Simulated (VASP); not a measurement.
Here is a VASP 6.6.1 calculation.

Contents of INCAR:

```
SYSTEM = CrSi23C24
  PREC = Accurate
  ENCUT = 520
  EDIFF = 1E-7
  ISMEAR = -1
  SIGMA = 0.01
  LREAL = Auto
  LASPH = .True.
  NELM = 150
  ALGO = Normal
  ISIF = 2
  LWAVE = .False.
  LCHARG = .False.
  ISPIN = 2
  MAGMOM = 3 0 0 0 0 0 0 0 0 0 0 0 0 0 0 0 0 0 0 0 0 0 0 0 0 0 0 0 0 0 0 0 0 0 0 0 0 0 0 0 0 0 0 0 0 0 0 0
  LORBIT = 11
  LMAXMIX = 4
  GGA = PE
  NELECT = 201.0
  NBANDS = 134
  LUSENCCL = .False.
```

The input KPOINTS:

```
regular mesh
0
Gamma
  4 3 2
  0 0 0
```

File POSCAR:

```
CrSi23C24
1.0
    6.1520000000      0.0000000000      0.0000000000
   -4.6140000000      7.9916824260      0.0000000000
    0.0000000000      0.0000000000     10.0960000000
Cr Si C
1 23 24
Direct
    0.1664105738      0.2228073557     -0.0018620965
    0.1665582643      0.2222044802      0.5029171368
    0.1667311248      0.5546811760      0.0022475390
    0.1663797837      0.5556056745      0.5026378262
    0.1687760785      0.8908856161      0.0025109270
    0.1668081918      0.8887393493      0.5028623863
    0.6662732590      0.2219581847      0.0026323377
    0.6665873930      0.2221211761      0.5025921703
    0.6673850953      0.5565015992      0.0018766760
    0.6673416813      0.5558281728      0.5025437547
    0.6651177041      0.8883021577      0.0021198876
    0.6660489199      0.8884246040      0.5029688066
    0.3323812455      0.1115041357      0.2522284935
    0.3348730835      0.1104753131      0.7535212060
    0.3326456933      0.4433142086      0.2520312521
    0.3353916784      0.4468950263      0.7533995675
    0.3329106830      0.7774252063      0.2522191367
    0.3324036748      0.7771429556      0.7545130650
    0.8344777269      0.1111906288      0.2520616169
    0.8303535218      0.1099903384      0.7536243369
    0.8329677793      0.4439490398      0.2517496393
    0.8334427109      0.4442794162      0.7532347135
    0.8336350000      0.7780292306      0.2519496740
    0.8339301373      0.7778122692      0.7537230803
    0.1663691080      0.2219965946      0.1969263562
    0.1666812345      0.2224538328      0.6918196668
    0.1664266960      0.5553176626      0.1907508505
    0.1657540205      0.5556971582      0.6897365867
    0.1670939988      0.8888633918      0.1909022581
    0.1664111346      0.8883550052      0.6900789817
    0.6661791972      0.2216589016      0.1909289695
    0.6673753616      0.2230459286      0.6893938257
    0.6672505256      0.5559479057      0.1904655202
    0.6683495112      0.5559290445      0.6897389303
    0.6656388362      0.8882303767      0.1906558797
    0.6657289021      0.8876432009      0.6903332858
    0.3336369886      0.1106648921      0.4413662753
    0.3413103548      0.1056724029      0.9377048236
    0.3341527413      0.4453542986      0.4412847872
    0.3460519822      0.4600284698      0.9368330619
    0.3330152652      0.7775403308      0.4403786530
    0.3289800308      0.7752614665      0.9416477482
    0.8320183422      0.1103929687      0.4413299208
    0.8146973086      0.1036499205      0.9377894465
    0.8332269972      0.4443160615      0.4397957013
    0.8333410669      0.4443619726      0.9406208148
    0.8336388337      0.7780324491      0.4401847828
    0.8368405579      0.7795184487      0.9409156351
```

Potentials or basis: VASP PAW PBE potentials, release 64 (Cr_pv, Si, C).

Command:

```sh
$ cat potpaw_PBE.64/Cr_pv/POTCAR potpaw_PBE.64/Si/POTCAR potpaw_PBE.64/C/POTCAR > POTCAR
$ mpirun -np 1 vasp_std > vasp.out
```

Question: Predict the largest force.

Answer: 0.039 eV/Å.

Question: Estimate the site moments.

Answer: Cr -2.48; Si -0.00, -0.01, -0.03 (each value once); C +0.04, +0.00, -0.00, +0.02, -0.01 (each value once) μB.

Forces on the atoms (eV/Å):
```
Cr  -0.003  0.006  0.007
Si  -0.001  0.000  0.002
Si   0.001 -0.005  0.006
Si   0.002 -0.001  0.002
Si   0.001  0.000  0.006
Si   0.001  0.004  0.002
Si   0.001 -0.006  0.004
Si  -0.002 -0.004  0.003
Si  -0.004 -0.002  0.006
Si  -0.003 -0.002  0.001
Si  -0.001  0.000  0.007
Si  -0.001  0.003 -0.001
Si  -0.010  0.001 -0.004
Si   0.000 -0.001  0.008
Si   0.000 -0.003 -0.006
Si  -0.002 -0.001  0.012
Si   0.003  0.005  0.006
Si   0.001 -0.001 -0.002
Si   0.010  0.001 -0.006
Si  -0.003  0.002  0.008
Si   0.000  0.002  0.002
Si   0.002 -0.001  0.004
Si  -0.002  0.003  0.004
Si   0.002  0.000  0.004
C    0.002 -0.008  0.038
C   -0.002  0.000  0.011
C   -0.002  0.005 -0.012
C   -0.005  0.004 -0.010
C    0.005 -0.004 -0.013
C    0.007 -0.005 -0.011
C    0.000 -0.001 -0.007
C   -0.005  0.006 -0.004
C   -0.005  0.001 -0.006
C   -0.006  0.008 -0.007
C    0.007 -0.006 -0.004
C    0.005 -0.001 -0.006
C    0.000  0.003 -0.002
C    0.019 -0.020 -0.002
C    0.004  0.001 -0.006
C    0.002  0.027 -0.009
C   -0.001 -0.001 -0.003
C    0.004  0.009 -0.002
C   -0.010 -0.001 -0.006
C   -0.021 -0.020  0.001
C    0.003 -0.004 -0.008
C    0.005  0.006 -0.006
C    0.001  0.000 -0.003
C   -0.001  0.000  0.001
```

Caveat: the cell carries a net charge on a neutralising background, which shifts energy and pressure.

The PBE single point behind this (48 atoms in its input) needed 4 min on one NVIDIA H100 GPU, with one MPI rank of Intel Xeon 8481C. The host was shared with other jobs, which can slow a run.
